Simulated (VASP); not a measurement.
# Cr (P6_3/mmc) in VASP: further runs

The runs below take Cr through single point, with LDA.

All numbers are computed with VASP 6.6.1; they aren't measurements. Logs are shortened: lines on timing, memory, paths and dates and some standing lists are left out, and cuts for length are marked.

### 1 The cell of the first run

It takes space group P6_3/mmc (No. 194, hexagonal). Conventional cell: a = 2.496 Å, b = 2.496 Å, c = 4.466 Å, α = 90.00°, β = 90.00°, γ = 120.00°. Within 3.3 Å of Cr (site symmetry -6m2) lie 12 Cr at 2.50 to 2.66 Å.

### 2 Single point, LDA, collinear spin, antiferromagnetic start (volume scaled by 1.08)

The input, INCAR:

```
PREC     = Accurate       # precision mode
ENCUT    = 520            # plane-wave cutoff, eV
EDIFF    = 1E-6           # SCF threshold, eV
ISMEAR   = -1             # smearing method
SIGMA    = 0.05           # smearing width, eV
LREAL    = F              # projectors in reciprocal space
LASPH    = T              # aspherical terms in the spheres
NELM     = 150            # most SCF steps
ALGO     = Normal         # electronic algorithm
ISIF     = 2              # what is computed and relaxed
LWAVE    = F              # write WAVECAR
LCHARG   = F              # write CHGCAR
ISPIN    = 2              # spin polarisation
MAGMOM   = 1.5 -1.5       # initial moments
LORBIT   = 11             # projections on sites
LMAXMIX  = 4              # l up to which the mixer works
GGA      = CA             # functional
NBANDS   = 23             # bands
```

The input, KPOINTS:

```
regular mesh
0
Gamma
  17 17 8
```

The input, POSCAR:

```
Cr
1.0
    2.4960343783      0.0000000000      0.0000000000
   -1.2480171891      2.1616291803      0.0000000000
    0.0000000000      0.0000000000      4.4664108545
Cr
2
Direct
    0.3333333333      0.6666666667      0.2500000000
    0.6666666667      0.3333333333      0.7500000000
```

Potentials or basis: VASP PAW LDA potentials, release 64 (Cr_pv).

Command:

```console
cat potpaw_LDA.64/Cr_pv/POTCAR > POTCAR
mpirun -np 1 vasp_std > vasp.out
```

OUTCAR:

```text
PREC = Accurate
   ENCUT = 520
   EDIFF = 1E-6
   ISMEAR = -1
   LREAL = F
   LASPH = T
   NELM = 150
   ISIF = 2
   ISPIN = 2
   LORBIT = 11
   GGA = CA

 ion  position               nearest neighbor table
   1  0.333  0.667  0.250-   2 2.66   2 2.66   2 2.66   2 2.66   2 2.66   2 2.66
   2  0.667  0.333  0.750-   1 2.66   1 2.66   1 2.66   1 2.66   1 2.66   1 2.66

  LATTYP: Found a hexagonal cell.
 ALAT       =     2.4960343783
 C/A-ratio  =     1.7894027796

  Lattice vectors:

 A1 = (   2.4960343783,   0.0000000000,   0.0000000000)
 A2 = (  -1.2480171891,   2.1616291803,   0.0000000000)
 A3 = (   0.0000000000,   0.0000000000,   4.4664108545)

Analysis of symmetry for initial positions (statically):
=====================================================================
 Subroutine PRICEL returns:
 Original cell was already a primitive cell.

 Routine SETGRP: Setting up the symmetry group for a
 hexagonal supercell.

 Subroutine GETGRP returns: Found 24 space group operations
 (whereof 12 operations were pure point group operations)
 out of a pool of 24 trial point group operations.

The static configuration has the point symmetry D_3d.
 The point group associated with its full space group is D_6h.

Analysis of symmetry for dynamics (positions and initial velocities):
=====================================================================
 Subroutine PRICEL returns:
 Original cell was already a primitive cell.

 Routine SETGRP: Setting up the symmetry group for a
 hexagonal supercell.

 Subroutine GETGRP returns: Found 24 space group operations
 (whereof 12 operations were pure point group operations)
 out of a pool of 24 trial point group operations.

The dynamic configuration has the point symmetry D_3d.
 The point group associated with its full space group is D_6h.

Analysis of structural, dynamic, and magnetic symmetry:
=====================================================================
 Subroutine PRICEL returns:
 Original cell was already a primitive cell.

 Routine SETGRP: Setting up the symmetry group for a
 hexagonal supercell.

 Subroutine GETGRP returns: Found 24 space group operations
 (whereof 12 operations were pure point group operations)
 out of a pool of 24 trial point group operations.

The overall configuration has the point symmetry D_3d.
 The point group associated with its full space group is D_6h.

 Subroutine INISYM returns: Found 24 space group operations
 (whereof 12 operations are pure point group operations),
 and found     1 'primitive' translations

----------------------------------------------------------------------------------------

                                     Primitive cell

  volume of cell :      24.0985

  direct lattice vectors                    reciprocal lattice vectors
     2.496034378  0.000000000  0.000000000     0.400635508  0.231307018  0.000000000
    -1.248017189  2.161629180  0.000000000     0.000000000  0.462614036  0.000000000
     0.000000000  0.000000000  4.466410855     0.000000000  0.000000000  0.223893420

  length of vectors
     2.496034378  2.496034378  4.466410855     0.462614036  0.462614036  0.223893420

  position of ions in fractional coordinates (direct lattice)
     0.333333333  0.666666667  0.250000000
     0.666666667  0.333333333  0.750000000

  ion indices of the primitive-cell ions
   primitive index   ion index
                 1           1
                 2           2

----------------------------------------------------------------------------------------

 KPOINTS: regular mesh

Automatic generation of k-mesh.
 Grid dimensions read from file:
 generate k-points for:   17   17    8

 Generating k-lattice:

  Cartesian coordinates                     Fractional coordinates (reciprocal lattice)
     0.023566795  0.013606295  0.000000000     0.058823529  0.000000000  0.000000000
     0.000000000  0.027212590  0.000000000     0.000000000  0.058823529  0.000000000
     0.000000000  0.000000000  0.027986677     0.000000000  0.000000000  0.125000000

  Length of vectors
     0.027212590  0.027212590  0.027986677

  Shift w.r.t. Gamma in fractional coordinates (k-lattice)
     0.000000000  0.000000000  0.000000000

 Subroutine IBZKPT returns following result:
 ===========================================

 Found    165 irreducible k-points:

 Following reciprocal coordinates:
            Coordinates               Weight
  0.000000  0.000000  0.000000      1.000000
  0.058824 -0.000000  0.000000      6.000000
  0.117647 -0.000000  0.000000      6.000000
  0.176471 -0.000000  0.000000      6.000000
  0.235294 -0.000000  0.000000      6.000000
  0.294118  0.000000  0.000000      6.000000
[... 16 lines left out ...]
  0.411765  0.117647  0.000000     12.000000
  0.176471  0.176471  0.000000      6.000000
 [... further k-points ...]
   k-points           NKPTS =    165   k-points in BZ     NKDIM =    165   number of bands    NBANDS=     23
   number of dos      NEDOS =    301   number of ions     NIONS =      2
   total plane-waves  NPLWV =  14400
   dimension x,y,z NGX =    20 NGY =   20 NGZ =   36
   dimension x,y,z NGXF=    40 NGYF=   40 NGZF=   72
   ions per type =               2
   NGX,Y,Z   is equivalent  to a cutoff of  13.32, 13.32, 13.40 a.u.
   NGXF,Y,Z  is equivalent  to a cutoff of  26.64, 26.64, 26.80 a.u.
 SYSTEM =  unknown system
   PREC   = accura    normal or accurate (medium, high low for compatibility)
   ISTART =      0    job   : 0-new  1-cont  2-samecut
   ICHARG =      2    charge: 1-file 2-atom 10-const
   ISPIN  =      2    spin polarized calculation?
   LNONCOLLINEAR =      F non collinear calculations
   LSORBIT =      F    spin-orbit coupling
   LASPH  =      T    aspherical Exc in radial PAW
   ENCUT  =  520.0 eV  38.22 Ry    6.18 a.u.   4.64  4.64  8.30*2*pi/ulx,y,z
   NELM   =    150;   NELMIN=  2; NELMDL= -5     # of ELM steps
   EDIFF  = 0.1E-05   stopping-criterion for ELM
   LREAL  =      F    real-space projection
   EDIFFG = 0.1E-04   stopping-criterion for IOM
   NSW    =      0    number of steps for IOM
   IBRION =     -1    ionic relax: 0-MD 1-quasi-New 2-CG
   NFREE  =      0    steps in history (QN), initial steepest desc. (CG)
   ISIF   =      2    stress and relaxation
   ISYM   =      2    0-nonsym 1-usesym 2-fastsym
   POTIM  = 0.5000    time-step for ionic-motion
   TEBEG  =    0.0;   TEEND  =   0.0 temperature during run
   PSTRESS=    0.0 pullay stress
   NELECT =      24.0000    total number of electrons
   NUPDOWN=      -1.0000    fix difference up-down
   EMIN   =  10.00;   EMAX   =-10.00  energy-range for DOS
   EFERMI =   0.00;   METHOD = LEGACY
   ISMEAR =    -1;   SIGMA  =   0.05  broadening in eV -4-tet -1-fermi 0-gaus
   EFERMI_NEDOS =   21; number of points for ismear=-14 and -15
   IALGO  =     38    algorithm
   IMIX   =      4    mixing-type and parameters
     AMIX     =   0.40;   BMIX     =  1.00
     AMIX_MAG =   1.60;   BMIX_MAG =  1.00
  volume/ion in A,a.u.               =      12.05        81.31
  Fermi-wavevector in a.u.,A,eV,Ry     =   1.634865  3.089446 36.365407  2.672782
  Thomas-Fermi vector in A             =   2.726433
   LORBIT       =     11    0 simple, 1 ext, 2 COOP (PROOUT), +10 PAW based schemes
   GGA     = CA    functional components
   LHFCALC =     F    Hartree Fock is set to
   AEXX    =    0.0000 exact exchange contribution
   IVDW    =     0    specifies the selected vdW correction
   LEPSILON=     F    determine dielectric tensor
   LRPA    =     F    only Hartree local field effects (RPA)
 spin polarized calculation
  energy-cutoff  :      520.00
  volume of cell :       24.10
 maximum number of plane-waves:       668
 NGX is ok and might be reduce to    20
   NGX =  9   NGY =  9   NGZ = 17

 number of electron      24.0000013 magnetization       0.0000000

 number of electron      24.0000013 magnetization      -0.0000000

 Free energy of the ion-electron system (eV)
  ---------------------------------------------------
  ext. energy  EPLUGINS =         0.00000000
  ---------------------------------------------------
  free energy    TOTEN  =       -20.32149853 eV

  energy without entropy =      -20.29346315  energy(sigma->0) =      -20.30748084

 E-fermi :  10.0149     XC(G=0): -13.7343

 val. band max:       10.0141231368   @ k =   0.1176  -0.0000   0.0000
 cond. band min:      10.0175637047   @ k =   0.2353   0.1765   0.1250
 fundamental gap:      0.0034405679
 Fermi energy:        10.0148608190

 spin component 1

 k-point     1 :       0.0000    0.0000    0.0000
  band No.  band energies     occupation
      1     -32.8469      1.00000
      2     -32.1865      1.00000
      3     -32.0261      1.00000
      4     -32.0261      1.00000
      5     -31.9630      1.00000
      6     -31.9630      1.00000
[... 15 lines left out ...]
     22      29.9130      0.00000
     23      30.1853      0.00000
[... 575 lines left out ...]
      1     -32.6363      1.00000
      2     -32.5189      1.00000
      3     -32.5157      1.00000
      4     -32.2245      1.00000
      5     -32.2044      1.00000
      6     -32.1367      1.00000
[... 15 lines left out ...]
     22      24.4586      0.00000
     23      24.9825      0.00000

 [... further k-points ...]

 spin component 2

 k-point     1 :       0.0000    0.0000    0.0000
  band No.  band energies     occupation
      1     -32.8469      1.00000
      2     -32.1865      1.00000
      3     -32.0261      1.00000
      4     -32.0261      1.00000
      5     -31.9630      1.00000
      6     -31.9630      1.00000
[... 15 lines left out ...]
     22      29.9130      0.00000
     23      30.1853      0.00000
[... 575 lines left out ...]
      1     -32.6363      1.00000
      2     -32.5189      1.00000
      3     -32.5157      1.00000
      4     -32.2245      1.00000
      5     -32.2044      1.00000
      6     -32.1367      1.00000
[... 15 lines left out ...]
     22      24.4586      0.00000
     23      24.9825      0.00000

 [... further k-points ...]
[... 5 lines left out ...]
  --------------------------------------------------------------------------------------
  -------------------------------------------------------------------------------------
  Total       -2.8250972     -2.8250972     -2.4944286     -0.0000000      0.0000000      0.0000000
  in kB     -187.8250688   -187.8250688   -165.8407406     -0.0000000      0.0000000      0.0000000
  external PRESSURE =    -180.4969594 kB  Pullay stress =       0.0000000 kB

 VOLUME and BASIS-vectors are now :
 -----------------------------------------------------------------------------
  energy-cutoff  :      520.00
  volume of cell :       24.10
      direct lattice vectors                 reciprocal lattice vectors
     2.496034378  0.000000000  0.000000000     0.400635508  0.231307018  0.000000000
    -1.248017189  2.161629180  0.000000000     0.000000000  0.462614036  0.000000000
     0.000000000  0.000000000  4.466410855     0.000000000  0.000000000  0.223893420

 POSITION                                       TOTAL-FORCE (eV/Angst)
 -----------------------------------------------------------------------------------
     -0.00000      1.44109      1.11660        -0.000000      0.000000      0.000000
      1.24802      0.72054      3.34981         0.000000     -0.000000      0.000000
 -----------------------------------------------------------------------------------
    total drift:                                0.000000     -0.000000      0.000000

  FREE ENERGIE OF THE ION-ELECTRON SYSTEM (eV)
  ---------------------------------------------------
  free  energy   TOTEN  =       -20.3214985269 eV

  energy  without entropy=      -20.2934631521  energy(sigma->0) =      -20.30748084

 total charge

# of ion       s       p       d       tot
------------------------------------------
    1        0.425   6.359   4.219  11.004
    2        0.425   6.359   4.219  11.004
--------------------------------------------------
tot          0.851  12.718   8.438  22.007

 magnetization (x)

# of ion       s       p       d       tot
------------------------------------------
    1        0.000  -0.000  -0.000  -0.000
    2       -0.000   0.000   0.000   0.000
--------------------------------------------------
tot          0.000   0.000   0.000   0.000
```

Wall time 6.2 min (1 thread of AMD EPYC 7R13, shared host); peak memory 0.2 GiB.

What came out:

| Quantity | Value |
| --- | --- |
| Free energy | -20.3215 eV |
| Pressure | -18.0 GPa |
| Band gap on the k mesh | zero (filled and empty bands overlap) |
| Net moment | 0.00 μB per cell |
| Valence electrons inside the program's atomic spheres | Cr 11.00 |

Levels at points of the mesh, in eV from the Fermi level:
Spin up:
```csv
k point,band 8,band 9,band 10,band 11,band 12,band 13,band 14,band 15,band 16,band 17
"(0.00, 0.00, 0.00)",-3.98,-1.17,-0.34,-0.34,-0.14,-0.02,-0.02,1.02,1.02,2.12
"(0.00, 0.00, 0.50)",-5.52,-1.55,-1.55,-0.32,-0.32,-0.32,-0.32,1.74,1.74,1.74
```
Spin down:
```csv
k point,band 10,band 11,band 12,band 13,band 14,band 15
"(0.00, 0.00, 0.00)",-0.34,-0.34,-0.14,-0.02,-0.02,1.02
"(0.00, 0.00, 0.50)",-1.55,-0.32,-0.32,-0.32,-0.32,1.74
```

Caveat: the starting moments collapsed, and a magnetic state may lie lower.

### 3 Single point, LDA (volume scaled by 0.88)

The input, INCAR:

```
PREC = Accurate ; ENCUT = 520
EDIFF = 1E-6 ; ISMEAR = -1
SIGMA = 0.1 ; LREAL = False
LASPH = True ; NELM = 100
ALGO = Normal ; ISIF = 2
LWAVE = False ; LCHARG = False
GGA = CA ; NBANDS = 19
```

The input, KPOINTS:

```
Automatic mesh
0
Gamma
  17 17 8
```

The input, POSCAR:

```
Cr
1.0
    2.3343876559      0.0000000000      0.0000000000
   -1.1671938280      2.0216390123      0.0000000000
    0.0000000000      0.0000000000      4.1641237820
Cr
2
Direct
    0.3333333333      0.6666666667      0.2500000000
    0.6666666667      0.3333333333      0.7500000000
```

Potentials or basis: VASP PAW LDA potentials, release 64 (Cr_pv).

Command:

```console
cat potpaw_LDA.64/Cr_pv/POTCAR > POTCAR
mpirun -np 1 vasp_std > vasp.out
```

It took 31 s on 1 thread of Intel Xeon Platinum 8488C (Sapphire Rapids), shared host; peak memory 0.16 GiB.

The run converged. Its results:

* Free energy: -20.1176 eV
* Pressure: 46.0 GPa
* Band gap on the k mesh: zero (band 12 reaches 14.24 eV, above the bottom of band 13 at 12.57 eV)

Stress tensor (GPa, compression positive):
```
47.56  0.00  0.00
 0.00 47.56  0.00
 0.00  0.00 42.98
```

Levels at points of the mesh, in eV from the Fermi level:
| k point | band 8 | band 9 | band 10 | band 11 | band 12 | band 13 | band 14 | band 15 | band 16 | band 17 |
| --- | --- | --- | --- | --- | --- | --- | --- | --- | --- | --- |
| (0.00, 0.00, 0.00) | -4.77 | -1.59 | -0.56 | -0.56 | -0.11 | -0.11 | 0.24 | 1.28 | 1.28 | 2.79 |
| (0.00, 0.00, 0.50) | -5.85 | -1.99 | -1.99 | -0.53 | -0.53 | -0.53 | -0.53 | 2.27 | 2.27 | 2.27 |

Caveat: the run has no spin polarisation. Spin polarisation is off, so any magnetic state and its effect on volume and gap are missing.

[end of part 1 of 2]
